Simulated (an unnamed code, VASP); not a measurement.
Cd in VASP and in the unnamed code

```
Cd
1.0
     2.88186    0.00000    0.00000
    -1.44093    2.49577    0.00000
     0.00000    0.00000    5.63837
Cd
2
Cartesian
  0.0000 1.6638 1.4096
  1.4409 0.8319 4.2288
```

Alike in both runs: task single point; functional LDA; k mesh 2 × 2 × 1; occupations fermi-dirac, width 0.1 eV; no spin polarisation.

|  | VASP | unnamed code |
| --- | --- | --- |
| version | VASP 6.6.1 | unnamed code |
| potentials or method | VASP PAW LDA potentials, release 64 (Cd), cutoff 520 eV | plane waves (420 eV) with PAW, scalar-relativistic |
| valence electrons in the cell | 24 | 40 |

|  | VASP | unnamed code | unnamed code less VASP |
| --- | --- | --- | --- |
| pressure (GPa) | 6.5 | 6.0 | -0.51 |
| traceless stress, the component that is largest in VASP (GPa) | -22.81 | -22.69 | +0.114 |

LDA's correlation is that of Perdew and Zunger in VASP and of Perdew and Wang (1992) in the unnamed code. VASP's potentials hold 24 valence electrons a cell and the unnamed code's 40, so a difference there can come from the potentials and not from the codes.

The k mesh is coarse, so the values compare programs but aren't converged.

Run times:

- unnamed code: 0.51 s of wall time on 2 threads of an Intel Xeon Platinum 8375C (Ice Lake), started by `dft run input.yaml --threads 2 --pin off --max-ram 5120MiB --backend cpu --events-out ev --progress --plain --runs-dir out`.

Each run was timed once on a host shared with other jobs, which can slow it. A run may also have computed things that aren't shown. The unnamed code was a development build. These times show the scale of the cost.
